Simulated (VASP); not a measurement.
# Si (Cccm) in VASP: a series of runs

The runs below take Si through single point, with PBE, PBE+D4.

Program: VASP 6.6.1. These are calculated values, not measurements. Logs are shortened: lines on timing, memory, paths and dates and some standing lists are left out, and cuts for length are marked.

**1. The cell of the first run**

The structure is orthorhombic, space group Cccm (No. 66). Conventional cell: a = 4.385 Å, b = 7.542 Å, c = 6.169 Å, α = 90.00°, β = 90.00°, γ = 90.00°. Si (site symmetry 222) has 4 Si at 2.19 Å within 2.9 Å. Within 2.9 Å of Si (site symmetry m) lie 4 Si at 2.19 to 2.36 Å.

The cell was generated, and may not be a known phase.

**2. Single point, PBE**

The input, INCAR:

```
  PREC = Accurate
  ENCUT = 520
  EDIFF = 1E-6
  ISMEAR = 0
  SIGMA = 0.1
  LREAL = False
  LASPH = True
  NELM = 60
  ALGO = Normal
  ISIF = 2
  LWAVE = False
  LCHARG = False
  GGA = PE
  NBANDS = 21
```

The input, KPOINTS:

```
regular mesh
0
Gamma
  4 4 4
```

The input, POSCAR:

```
Si
1.0
    2.1927441600     -3.7709216300      0.0000000000
    2.1927441600      3.7709216300      0.0000000000
    0.0000000000      0.0000000000      6.1694497300
Si
6
Direct
    0.5000000000      0.5000000000      0.2500000000
    0.5000000000      0.5000000000      0.7500000000
    0.3032527700      0.0916540700      0.0000000000
    0.6967472300      0.9083459300      0.0000000000
    0.0916540700      0.3032527700      0.5000000000
    0.9083459300      0.6967472300      0.5000000000
```

Potentials or basis: VASP PAW PBE potentials, release 64 (Si).

Started as:

```bash
cat potpaw_PBE.64/Si/POTCAR > POTCAR
mpirun -np 1 vasp_std > vasp.out
```

OUTCAR:

```text
PREC = Accurate
   ENCUT = 520
   EDIFF = 1E-6
   ISMEAR = 0
   LREAL = False
   LASPH = True
   NELM = 60
   ISIF = 2
   GGA = PE

 ion  position               nearest neighbor table
   1  0.500  0.500  0.250-   3 2.19   4 2.19   5 2.19   6 2.19   2 3.08   2 3.08
   2  0.500  0.500  0.750-   3 2.19   4 2.19   5 2.19   6 2.19   1 3.08   1 3.08
   3  0.303  0.092  0.000-   1 2.19   2 2.19   4 2.22   4 2.36   4 3.10
   4  0.697  0.908  0.000-   1 2.19   2 2.19   3 2.22   3 2.36   3 3.10
   5  0.092  0.303  0.500-   1 2.19   2 2.19   6 2.22   6 2.36   6 3.10
   6  0.908  0.697  0.500-   1 2.19   2 2.19   5 2.22   5 2.36   5 3.10

  LATTYP: Found a base centered orthorhombic cell.
 ALAT       =     4.3854883200
 B/A-ratio  =     1.7197271341
 C/A-ratio  =     1.4067874042

  Lattice vectors:

 A1 = (   2.1927441600,  -3.7709216300,   0.0000000000)
 A2 = (   2.1927441600,   3.7709216300,   0.0000000000)
 A3 = (   0.0000000000,   0.0000000000,   6.1694497300)

Analysis of symmetry for initial positions (statically):
=====================================================================
 Subroutine PRICEL returns:
 Original cell was already a primitive cell.

 Routine SETGRP: Setting up the symmetry group for a
 base centered orthorhombic supercell.

 Subroutine GETGRP returns: Found  8 space group operations
 (whereof  4 operations were pure point group operations)
 out of a pool of  8 trial point group operations.

The static configuration has the point symmetry C_2h.
 The point group associated with its full space group is D_2h.

Analysis of symmetry for dynamics (positions and initial velocities):
=====================================================================
 Subroutine PRICEL returns:
 Original cell was already a primitive cell.

 Routine SETGRP: Setting up the symmetry group for a
 base centered orthorhombic supercell.

 Subroutine GETGRP returns: Found  8 space group operations
 (whereof  4 operations were pure point group operations)
 out of a pool of  8 trial point group operations.

The dynamic configuration has the point symmetry C_2h.
 The point group associated with its full space group is D_2h.

 Subroutine INISYM returns: Found  8 space group operations
 (whereof  4 operations are pure point group operations),
 and found     1 'primitive' translations

----------------------------------------------------------------------------------------

                                     Primitive cell

  volume of cell :     102.0262

  direct lattice vectors                    reciprocal lattice vectors
     2.192744160 -3.770921630  0.000000000     0.228024778 -0.132593580  0.000000000
     2.192744160  3.770921630  0.000000000     0.228024778  0.132593580  0.000000000
     0.000000000  0.000000000  6.169449730     0.000000000  0.000000000  0.162089010

  length of vectors
     4.362106933  4.362106933  6.169449730     0.263773306  0.263773306  0.162089010

  position of ions in fractional coordinates (direct lattice)
     0.500000000  0.500000000  0.250000000
     0.500000000  0.500000000  0.750000000
     0.303252770  0.091654070  0.000000000
     0.696747230  0.908345930  0.000000000
     0.091654070  0.303252770  0.500000000
     0.908345930  0.696747230  0.500000000

  ion indices of the primitive-cell ions
   primitive index   ion index
                 1           1
                 2           2
                 3           3
                 4           4
                 5           5
                 6           6

----------------------------------------------------------------------------------------

 KPOINTS: regular mesh

Automatic generation of k-mesh.
 Grid dimensions read from file:
 generate k-points for:    4    4    4

 Generating k-lattice:

  Cartesian coordinates                     Fractional coordinates (reciprocal lattice)
     0.057006194 -0.033148395  0.000000000     0.250000000 -0.000000000  0.000000000
     0.057006194  0.033148395  0.000000000    -0.000000000  0.250000000  0.000000000
     0.000000000  0.000000000  0.040522253     0.000000000  0.000000000  0.250000000

  Length of vectors
     0.065943326  0.065943326  0.040522253

  Shift w.r.t. Gamma in fractional coordinates (k-lattice)
     0.000000000  0.000000000  0.000000000

 Subroutine IBZKPT returns following result:
 ===========================================

 Found     21 irreducible k-points:

 Following reciprocal coordinates:
            Coordinates               Weight
  0.000000  0.000000  0.000000      1.000000
  0.250000 -0.000000  0.000000      4.000000
  0.500000 -0.000000  0.000000      2.000000
  0.250000  0.250000  0.000000      2.000000
  0.500000  0.250000  0.000000      4.000000
 -0.250000  0.250000  0.000000      2.000000
[... 13 lines left out ...]
 -0.250000  0.250000  0.500000      2.000000
  0.500000  0.500000  0.500000      1.000000
   k-points           NKPTS =     21   k-points in BZ     NKDIM =     21   number of bands    NBANDS=     21
   number of dos      NEDOS =    301   number of ions     NIONS =      6
   total plane-waves  NPLWV =  49152
   dimension x,y,z NGX =    32 NGY =   32 NGZ =   48
   dimension x,y,z NGXF=    64 NGYF=   64 NGZF=   96
   ions per type =               6
   NGX,Y,Z   is equivalent  to a cutoff of  12.20, 12.20, 12.93 a.u.
   NGXF,Y,Z  is equivalent  to a cutoff of  24.39, 24.39, 25.87 a.u.
 SYSTEM =  unknown system
   PREC   = accura    normal or accurate (medium, high low for compatibility)
   ISTART =      0    job   : 0-new  1-cont  2-samecut
   ICHARG =      2    charge: 1-file 2-atom 10-const
   ISPIN  =      1    spin polarized calculation?
   LNONCOLLINEAR =      F non collinear calculations
   LSORBIT =      F    spin-orbit coupling
   LASPH  =      T    aspherical Exc in radial PAW
   ENCUT  =  520.0 eV  38.22 Ry    6.18 a.u.   8.11  8.11 11.47*2*pi/ulx,y,z
   NELM   =     60;   NELMIN=  2; NELMDL= -5     # of ELM steps
   EDIFF  = 0.1E-05   stopping-criterion for ELM
   LREAL  =      F    real-space projection
   EDIFFG = 0.1E-04   stopping-criterion for IOM
   NSW    =      0    number of steps for IOM
   IBRION =     -1    ionic relax: 0-MD 1-quasi-New 2-CG
   NFREE  =      0    steps in history (QN), initial steepest desc. (CG)
   ISIF   =      2    stress and relaxation
   ISYM   =      2    0-nonsym 1-usesym 2-fastsym
   POTIM  = 0.5000    time-step for ionic-motion
   TEBEG  =    0.0;   TEEND  =   0.0 temperature during run
   PSTRESS=    0.0 pullay stress
   NELECT =      24.0000    total number of electrons
   NUPDOWN=      -1.0000    fix difference up-down
   EMIN   =  10.00;   EMAX   =-10.00  energy-range for DOS
   EFERMI =   0.00;   METHOD = LEGACY
   ISMEAR =     0;   SIGMA  =   0.10  broadening in eV -4-tet -1-fermi 0-gaus
   EFERMI_NEDOS =   21; number of points for ismear=-14 and -15
   IALGO  =     38    algorithm
   IMIX   =      4    mixing-type and parameters
     AMIX     =   0.40;   BMIX     =  1.00
     AMIX_MAG =   1.60;   BMIX_MAG =  1.00
  volume/ion in A,a.u.               =      17.00       114.75
  Fermi-wavevector in a.u.,A,eV,Ry     =   1.010589  1.909737 13.895499  1.021290
  Thomas-Fermi vector in A             =   2.143587
   LORBIT       =      0    0 simple, 1 ext, 2 COOP (PROOUT), +10 PAW based schemes
   GGA     = PE    functional components
   LHFCALC =     F    Hartree Fock is set to
   AEXX    =    0.0000 exact exchange contribution
   IVDW    =     0    specifies the selected vdW correction
   LEPSILON=     F    determine dielectric tensor
   LRPA    =     F    only Hartree local field effects (RPA)
 non-spin polarized calculation
 Gauss-broadening in eV      SIGMA  =   0.10
  energy-cutoff  :      520.00
  volume of cell :      102.03
 maximum number of plane-waves:      2764
   NGX = 17   NGY = 17   NGZ = 23

 number of electron      23.9999999 magnetization

 Free energy of the ion-electron system (eV)
  ---------------------------------------------------
  ext. energy  EPLUGINS =         0.00000000
  ---------------------------------------------------
  free energy    TOTEN  =       -27.85537306 eV

  energy without entropy =      -27.84548617  energy(sigma->0) =      -27.85042961

 E-fermi :   7.4429     XC(G=0): -10.0769

 val. band max:        7.4173787080   @ k =   0.5000   0.2500   0.0000
 cond. band min:       7.4960786806   @ k =   0.5000   0.2500   0.0000
 fundamental gap:      0.0786999726
 Fermi energy:         7.4429373059

 k-point     1 :       0.0000    0.0000    0.0000
  band No.  band energies     occupation
      1      -5.9872      2.00000
      2      -3.2067      2.00000
      3      -1.4259      2.00000
      4       2.1142      2.00000
      5       2.6018      2.00000
      6       3.4730      2.00000
[... 13 lines left out ...]
     20      11.3152      0.00000
     21      12.2224      0.00000

 k-point     2 :       0.2500   -0.0000    0.0000
  band No.  band energies     occupation
      1      -5.4593      2.00000
      2      -2.7856      2.00000
      3      -0.9696      2.00000
      4      -0.6997      2.00000
      5       1.2574      2.00000
      6       3.0945      2.00000
[... 13 lines left out ...]
     20      12.6532      0.00000
     21      13.0794      0.00000

 k-point     3 :       0.5000   -0.0000    0.0000
  band No.  band energies     occupation
      1      -4.3918      2.00000
      2      -3.1294      2.00000
      3      -1.2802      2.00000
      4      -0.5303      2.00000
      5      -0.2125      2.00000
      6       2.1252      2.00000
[... 13 lines left out ...]
     20      13.4313      0.00000
     21      13.9839      0.00000

 k-point     4 :       0.2500    0.2500    0.0000
  band No.  band energies     occupation
      1      -4.5078      2.00000
      2      -2.4886      2.00000
      3      -2.1350      2.00000
      4      -0.2521      2.00000
      5       0.0503      2.00000
      6       1.7974      2.00000
[... 13 lines left out ...]
     20      12.6133      0.00000
     21      13.2956      0.00000

 k-point     5 :       0.5000    0.2500    0.0000
  band No.  band energies     occupation
      1      -4.6563      2.00000
      2      -2.2539      2.00000
      3      -1.4577      2.00000
      4      -0.9683      2.00000
      5      -0.4061      2.00000
      6       2.2100      2.00000
[... 13 lines left out ...]
     20      12.8307      0.00000
     21      13.5527      0.00000

 k-point     6 :      -0.2500    0.2500    0.0000
  band No.  band energies     occupation
      1      -5.5093      2.00000
      2      -2.7145      2.00000
      3      -1.0425      2.00000
      4      -0.1167      2.00000
      5       0.7322      2.00000
      6       2.3260      2.00000
[... 13 lines left out ...]
     20      12.8910      0.00000
     21      14.4261      0.00000

 k-point     7 :       0.5000    0.5000    0.0000
  band No.  band energies     occupation
      1      -4.7379      2.00000
      2      -1.9168      2.00000
      3      -1.6347      2.00000
      4      -0.8813      2.00000
      5      -0.5117      2.00000
      6       1.8595      2.00000
[... 13 lines left out ...]
     20      13.0225      0.00000
     21      13.7347      0.00000
[... 219 lines left out ...]
      1      -3.8458      2.00000
      2      -3.0308      2.00000
      3      -2.8297      2.00000
      4      -1.4029      2.00000
      5       1.9936      2.00000
      6       2.5209      2.00000
[... 13 lines left out ...]
     20      13.0904      0.00000
     21      13.3529      0.00000

 k-point    18 :       0.2500    0.2500    0.5000
  band No.  band energies     occupation
      1      -3.6821      2.00000
      2      -3.6821      2.00000
      3      -1.7158      2.00000
      4      -1.7158      2.00000
      5       1.3673      2.00000
      6       1.3673      2.00000
[... 13 lines left out ...]
     20      13.7083      0.00000
     21      14.4280      0.00000

 k-point    19 :       0.5000    0.2500    0.5000
  band No.  band energies     occupation
      1      -3.8813      2.00000
      2      -3.6683      2.00000
      3      -1.7487      2.00000
      4      -1.0880      2.00000
      5       1.0899      2.00000
      6       1.5220      2.00000
[... 13 lines left out ...]
     20      13.7478      0.00000
     21      13.9943      0.00000

 k-point    20 :      -0.2500    0.2500    0.5000
  band No.  band energies     occupation
      1      -4.6316      2.00000
      2      -4.6316      2.00000
      3       0.2120      2.00000
      4       0.2120      2.00000
      5       2.5085      2.00000
      6       2.5085      2.00000
[... 13 lines left out ...]
     20      11.8099      0.00000
     21      12.5742      0.00000

 k-point    21 :       0.5000    0.5000    0.5000
  band No.  band energies     occupation
      1      -3.8308      2.00000
      2      -3.8308      2.00000
      3      -1.4265      2.00000
      4      -1.4265      2.00000
      5       2.4397      2.00000
      6       2.4397      2.00000
[... 13 lines left out ...]
     20      13.1543      0.00000
     21      13.3986      0.00000

------------------------ aborting loop because EDIFF is reached ----------------------------------------

  FORCE on cell =-STRESS in cart. coord.  units (eV):
  Direction    XX          YY          ZZ          XY          YZ          ZX
  --------------------------------------------------------------------------------------
  -------------------------------------------------------------------------------------
  Total       14.4286661     15.9527212     22.4463096     -0.0000000      0.0000000      0.0000000
  in kB      226.5817205    250.5148430    352.4874320     -0.0000000      0.0000000      0.0000000
  external PRESSURE =     276.5279985 kB  Pullay stress =       0.0000000 kB

 VOLUME and BASIS-vectors are now :
 -----------------------------------------------------------------------------
  energy-cutoff  :      520.00
  volume of cell :      102.03
      direct lattice vectors                 reciprocal lattice vectors
     2.192744160 -3.770921630  0.000000000     0.228024778 -0.132593580  0.000000000
     2.192744160  3.770921630  0.000000000     0.228024778  0.132593580  0.000000000
     0.000000000  0.000000000  6.169449730     0.000000000  0.000000000  0.162089010

 POSITION                                       TOTAL-FORCE (eV/Angst)
 -----------------------------------------------------------------------------------
      2.19274      0.00000      1.54236        -0.000000      0.000000     -0.000000
      2.19274      0.00000      4.62709        -0.000000      0.000000      0.000000
      0.86593     -0.79792      0.00000        -1.507993     -0.633568      0.000000
      3.51956      0.79792      0.00000         1.507993      0.633568     -0.000000
      0.86593      0.79792      3.08472        -1.507993      0.633568      0.000000
      3.51956     -0.79792      3.08472         1.507993     -0.633568     -0.000000
 -----------------------------------------------------------------------------------
    total drift:                                0.000000      0.000000      0.000000

  FREE ENERGIE OF THE ION-ELECTRON SYSTEM (eV)
  ---------------------------------------------------
  free  energy   TOTEN  =       -27.8553730625 eV

  energy  without entropy=      -27.8454861660  energy(sigma->0) =      -27.85042961
```

Wall time 25 s (1 thread of Intel Xeon Platinum 8488C (Sapphire Rapids), shared host); peak memory 0.2 GiB.

What came out:

- Free energy: -27.8554 eV
- Pressure: 27.7 GPa
- Largest force: 1.636 eV/Å
- Band gap on the k mesh: zero (bands 12 and 13 overlap by 0.85 eV)

Forces on the atoms (eV/Å):
```
Si   0.000  0.000  0.000
Si   0.000  0.000  0.000
Si  -1.508 -0.634  0.000
Si   1.508  0.634  0.000
Si  -1.508  0.634  0.000
Si   1.508 -0.634  0.000
```

Caveat: the k points lie up to 0.41 Å⁻¹ apart, too coarse for converged energies and pressures of a metal; forces of over 1 eV/Å act on the atoms, so gaps and moduli don't describe the material at rest.

(Continued in part 2 of 3.)

The gap in the log of VASP goes by the Fermi energy; the results here count the filled bands.